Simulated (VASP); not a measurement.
Wanted: the native input for a VASP 6.6.1 run.

* Task: relaxation of cell and atoms
* Functional: PBEsol
* Potentials or basis: VASP PAW PBE potentials, release 64 (Ti_sv)
* Cutoff: 500 eV
* k mesh: 9 × 9 × 5
* Occupations: fermi-dirac, width 0.02 eV
* Spin: no spin polarisation
* Dipole correction: no
* Further INCAR settings: ALGO = Normal; EDIFF = 1e-07; IBRION = 2; EDIFFG = -0.02; NSW = 80; ISIF = 3

The structure of Ti lies in POSCAR:

```
Ti
1.0
    2.9500000000      0.0000000000      0.0000000000
   -1.4750000000      2.5547749400      0.0000000000
    0.0000000000      0.0000000000      4.6800000000
Ti
2
Direct
    0.3333333333      0.6666666667      0.2500000000
    0.6666666667      0.3333333333      0.7500000000
```

These files were run (other wordings do the same):

INCAR

```
  PREC = Accurate
  ENCUT = 500
  EDIFF = 1E-7
  ISMEAR = -1
  SIGMA = 0.02
  LREAL = F
  LASPH = T
  NELM = 120
  ALGO = Normal
  ISIF = 3
  LWAVE = F
  LCHARG = F
  GGA = PS
  IBRION = 2
  NSW = 80
  EDIFFG = -0.02
  GGA_COMPAT = F
  NELMIN = 4
```

KPOINTS

```
regular mesh
0
Gamma
  9 9 5
```

Potentials or basis: VASP PAW PBE potentials, release 64 (Ti_sv).

Launch:

```console
$ cat potpaw_PBE.64/Ti_sv/POTCAR > POTCAR
$ mpirun -np 1 vasp_std > vasp.out
```

It gave:

The relaxed volume is 16.67 Å³/atom and the relaxed cell is a = 2.898 Å, b = 2.898 Å, c = 4.585 Å, α = 90.00°, β = 90.00°, γ = 120.00°. The space group after relaxing (to 0.1 Å) is P6_3/mmc (No. 194). The energy gained by relaxing is 19.4 meV/atom, the ionic steps are 3 and the pressure after relaxing is 0.0 GPa. The band gap on the k mesh is zero (bands 12 and 13 overlap by 1.08 eV).

Caveat: the PAW data sets were made with another functional, which shifts forces and pressure a little.

Run time: 84 s on 1 thread of Intel Xeon 8481C, with other jobs on the host, peak memory 0.16 GiB.
